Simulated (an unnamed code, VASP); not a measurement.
# Two plane-wave programs on CdSe

Contents of INCAR:

```
SYSTEM = CdSe
PREC = Accurate
ENCUT = 500
EDIFF = 1E-6
ISMEAR = 0
SIGMA = 0.02
LREAL = .FALSE.
LASPH = .TRUE.
NELM = 120
ALGO = Normal
ISIF = 2
LWAVE = .FALSE.
LCHARG = .FALSE.
GGA = PE
NBANDS = 86
GGA_COMPAT = .FALSE.
```

File KPOINTS:

```
Automatic mesh
0
G
  2 2 2
  0 0 0
```

Contents of POSCAR:

```
CdSe
1.0
    0.0000000000      6.1405420000      6.1405420000
    6.1405420000      0.0000000000      6.1405420000
    6.1405420000      6.1405420000      0.0000000000
Cd Se
8 8
Direct
    0.0000000000      0.0000000000      0.0000000000
    0.0000000000      0.0000000000      0.5000000000
    0.0000000000      0.5000000000      0.0000000000
    0.0000000000      0.5000000000      0.5000000000
    0.5000000000      0.0000000000      0.0000000000
    0.5000000000      0.0000000000      0.5000000000
    0.5000000000      0.5000000000      0.0000000000
    0.5000000000      0.5000000000      0.5000000000
    0.3750000000      0.3750000000      0.3750000000
    0.3750000000      0.3750000000      0.8750000000
    0.3750000000      0.8750000000      0.3750000000
    0.3750000000      0.8750000000      0.8750000000
    0.8750000000      0.3750000000      0.3750000000
    0.8750000000      0.3750000000      0.8750000000
    0.8750000000      0.8750000000      0.3750000000
    0.8750000000      0.8750000000      0.8750000000
```

Input for the unnamed code:

```yaml
crystal:
  lattice:
    - [0.0, 3.070271, 3.070271]
    - [3.070271, 0.0, 3.070271]
    - [3.070271, 3.070271, 0.0]
  atoms:
    - { symbol: Cd, position: [0.0, 0.0, 0.0] }
    - { symbol: Se, position: [0.75, 0.75, 0.75] }
  supercell: [2, 2, 2]
kpoints:
  mp_grid:
    grid: [2, 2, 2]
hamiltonian:
  xc: pbe
scf:
  occupations:
    method: gaussian
    width: 0.02
output:
  eigenvalues: true
```

Alike in both runs: task single point; functional PBE; k mesh 2 × 2 × 2; occupations gaussian, width 0.02 eV; no spin polarisation.

|  | VASP | unnamed code |
| --- | --- | --- |
| version | VASP 6.6.1 | unnamed code |
| potentials or method | VASP PAW PBE potentials, release 64 (Cd, Se), cutoff 500 eV | plane waves, PAW |
| valence electrons in the cell | 144 | 288 |

|  | VASP | unnamed code | unnamed code less VASP |
| --- | --- | --- | --- |
| gap on the k mesh at the Fermi level (eV) | 0.53 | 0.54 | +0.001 |

VASP's potentials hold 144 valence electrons a cell and the unnamed code's 288, so a difference there can come from the potentials and not from the codes.

The k mesh is coarse, so the values compare programs but aren't converged.
